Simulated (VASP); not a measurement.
Wanted: the native input for a VASP 6.6.1 run.

```yaml
Task: relaxation of cell and atoms
Functional: PBE
Potentials_or_basis: VASP PAW PBE potentials, release 64 (B, F)
Cutoff: 600 eV
k_mesh: 5 × 9 × 9
Occupations: gaussian, width 0.2 eV
Spin: no spin polarisation
Dipole_correction: no
Further_INCAR_settings: ALGO = Normal; EDIFF = 1e-07; IBRION = 2; EDIFFG = -0.08; NSW = 36; ISIF = 3
```

The structure of BF lies in POSCAR:

```
BF
1.0
    4.4166997700      0.0000000000      0.0000000000
    0.0000000000      1.6708827400      1.4772085500
    0.0000000000     -1.6708827400      1.4772085500
B F
1 1
Direct
    0.0000000000      0.7455953400      0.7455953400
    0.5000000000      0.5675726500      0.5675726500
```

The cell was generated, and may not be a known phase.

These files were run (other wordings do the same):

INCAR

```
PREC = Accurate ; ENCUT = 600
EDIFF = 1E-7 ; ISMEAR = 0
SIGMA = 0.2 ; LREAL = F
LASPH = T ; NELM = 120
ALGO = Normal ; ISIF = 3
LWAVE = F ; LCHARG = F
GGA = PE ; IBRION = 2
NSW = 36 ; EDIFFG = -0.08
GGA_COMPAT = F ; NELMIN = 4
```

KPOINTS

```
Automatic mesh
0
Gamma
  5 9 9
```

Potentials or basis: VASP PAW PBE potentials, release 64 (B, F).

Run with:

```console
$ cat potpaw_PBE.64/B/POTCAR potpaw_PBE.64/F/POTCAR > POTCAR
$ mpirun -np 1 vasp_std > vasp.out
```

It gave:

* Relaxed volume: 6.99 Å³/atom
* Relaxed cell: a = 3.204 Å, b = 2.241 Å, c = 2.241 Å, α = 119.76°, β = 90.00°, γ = 90.00°
* Space group after relaxing (to 0.1 Å): P6/mmm (No. 191)
* Pressure after relaxing: 0.6 GPa
* Largest force after relaxing: 0.062 eV/Å
* Band gap on the k mesh: zero (bands 5 and 6 overlap by 2.19 eV)

Caveat: the volume moved by over 15 % at a fixed basis, so the end points are rough; the relaxation stopped at a loose force limit of 0.08 eV/Å, so its end isn't a converged minimum.

It took 2.1 min on 1 thread of Intel Xeon 8481C (shared host), peak memory 0.15 GiB.
